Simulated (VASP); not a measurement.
Si16C15 (a cell with a defect): relaxation of the atoms with PBE

The system is Si16C15 (a cell with a defect).

```
Si C
1.0
     4.37973    4.37973    4.37973
    -4.37973   -4.37973    4.37973
     4.37973   -4.37973   -4.37973
Si C
16 15
Direct
  0.25000 0.25000 0.76605
  0.50066 0.00139 0.75066
  0.25000 0.51605 0.50000
  0.51605 0.25000 0.50000
  0.75073 0.99934 0.50000
  0.74927 0.74927 0.74861
  0.00139 0.50066 0.75066
  0.25000 0.99934 0.00073
  0.25000 0.75073 0.24934
  0.50066 0.50066 0.25139
  0.75073 0.25000 0.24934
  0.98395 0.98395 0.23395
  0.99934 0.75073 0.50000
  0.49861 0.74927 0.99927
  0.74927 0.49861 0.99927
  0.99934 0.25000 0.00073
  0.49807 0.99931 0.50000
  0.25000 0.49807 0.24931
  0.49807 0.25000 0.24931
  0.75124 0.00193 0.25193
  0.75000 0.75000 0.50000
  0.99931 0.49807 0.50000
  0.25000 0.99931 0.74807
  0.25000 0.75000 0.00000
  0.50069 0.50069 0.99876
  0.75000 0.25000 0.00000
  0.00193 0.00193 0.00124
  0.00193 0.75124 0.25193
  0.50069 0.74876 0.75069
  0.74876 0.50069 0.75069
  0.99931 0.25000 0.74807
```

This cell differs from its parent crystal: atoms taken out.

* Program: VASP 6.6.1
* Task: relaxation of the atoms
* Functional: PBE
* Potentials or basis: VASP PAW PBE potentials, release 64 (Si, C)
* Cutoff: 520 eV
* k mesh: 2 × 2 × 2, shifted
* Occupations: gaussian, width 0.01 eV
* Spin: collinear spin
* Starting moments: [0.25, 0.0, 0.25, 0.25, 0.0, 0.0, 0.0, 0.0, 0.0, 0.0, 0.0, 0.25, 0.0, 0.0, 0.0, 0.0, 0.0, 0.0, 0.0, 0.0, 0.0, 0.0, 0.0, 0.0, 0.0, 0.0, 0.0, 0.0, 0.0, 0.0, 0.0] μB
* Dipole correction: no
* Charge: 3
* Further INCAR settings: LREAL = Auto; ALGO = Normal; EDIFF = 1e-07; IBRION = 2; EDIFFG = -0.025; NSW = 65; NELECT = 121.0

| Item | Value |
| --- | --- |
| Energy gained by relaxing | 7.9 meV/atom |
| Ionic steps | 8 |
| Largest force after relaxing | 0.019 eV/Å |
| Net moment | 0.50 μB per cell |
| Valence electrons inside the program's atomic spheres | Si 1.63; C 2.51, 2.52 (each value once) |

Forces in eV/Å, atoms in the order of the input:
```
Si   0.007 -0.007 -0.007
Si  -0.016  0.008 -0.008
Si  -0.007 -0.007  0.007
Si   0.007  0.007  0.007
Si  -0.008 -0.008  0.016
Si   0.008 -0.008 -0.016
Si  -0.008  0.016 -0.008
Si  -0.008 -0.016  0.008
Si   0.008 -0.016 -0.008
Si  -0.008  0.008 -0.016
Si   0.016 -0.008 -0.008
Si  -0.007  0.007 -0.007
Si   0.008  0.008  0.016
Si   0.008  0.016  0.008
Si  -0.016 -0.008  0.008
Si   0.016  0.008  0.008
C   -0.002 -0.002  0.018
C    0.002 -0.018 -0.002
C    0.018 -0.002 -0.002
C    0.002  0.018  0.002
C    0.000  0.000  0.000
C    0.002  0.002  0.018
C   -0.002 -0.018  0.002
C    0.000  0.000  0.000
C   -0.002  0.002 -0.018
C    0.000  0.000  0.000
C    0.002 -0.002 -0.018
C   -0.018 -0.002  0.002
C   -0.018  0.002 -0.002
C   -0.002  0.018 -0.002
C    0.018  0.002  0.002
```

Step by step:
```tsv
step	energy change (eV)	largest force (eV/Å)	pressure (GPa)
1	0.0000	0.8133	-15.97
2	-0.1256	0.5892	-15.31
3	-0.1424	0.3972	-15.06
4	-0.2176	0.2266	-14.58
5	-0.2283	0.2320	-14.32
6	-0.2424	0.0605	-14.29
7	-0.2430	0.0495	-14.29
8	-0.2437	0.0191	-14.27
```

Final structure:
```
Si C
1.0
     4.37973    4.37973    4.37973
    -4.37973   -4.37973    4.37973
     4.37973   -4.37973   -4.37973
Si C
16 15
Cartesian
  3.4242 -3.4242 -1.2343
  5.4721 -1.1101 -1.0798
  0.9555 -3.4242 1.2343
  3.4242 -0.9555 1.2343
  1.1101 -3.2696 5.4772
  3.2696 -3.2696 3.2823
  1.1101 -5.4721 -1.0798
  -3.2696 -3.2873 5.4595
  -1.1101 -3.2873 3.3000
  1.1101 -1.1101 3.2823
  3.2873 1.1101 3.3000
  0.9555 -0.9555 7.5251
  3.2696 -1.1101 5.4772
  3.2696 -5.4721 1.0798
  5.4721 -3.2696 1.0798
  3.2873 3.2696 5.4595
  0.0002 -4.3795 4.3655
  -0.0002 -2.1757 2.1901
  2.1757 0.0002 2.1901
  4.3795 2.1757 2.1897
  2.1899 -2.1899 4.3797
  4.3795 -0.0002 4.3655
  0.0002 -6.5554 2.1897
  -2.1899 -2.1899 4.3797
  0.0002 -0.0002 4.3939
  2.1899 2.1899 4.3797
  4.3795 -4.3795 -4.3655
  -2.1757 -4.3795 2.1897
  2.2041 -4.3799 2.1901
  4.3799 -2.2041 2.1901
  6.5554 -0.0002 2.1897
```

Levels at points of the mesh, in eV from the Fermi level:
Spin up:
```
           k point  band 57  band 58  band 59  band 60  band 61  band 62  band 63  band 64  band 65  band 66
(0.25, 0.25, 0.25)    -0.58    -0.56    -0.52    -0.52    -0.52     2.58     2.58     2.58     3.91     3.91
```
Spin down:
```tsv
k point	band 56	band 57	band 58	band 59	band 60	band 61	band 62	band 63	band 64	band 65
(0.25, 0.25, 0.25)	-0.57	-0.57	-0.51	-0.51	-0.51	-0.28	2.70	2.70	2.70	3.95
```

Wall time 3.7 min on 4 MPI ranks on AMD EPYC 9R45 96-Core Processor (Zen 5), on a shared host, peak memory 0.35 GiB a rank.

Caveat: the k points lie up to 0.51 Å⁻¹ apart; the cell carries a net charge on a neutralising background, which shifts energy and pressure; the cell differs from its parent crystal (atoms taken out); the cell is charged against a uniform background, so pressure and absolute levels hang on convention.
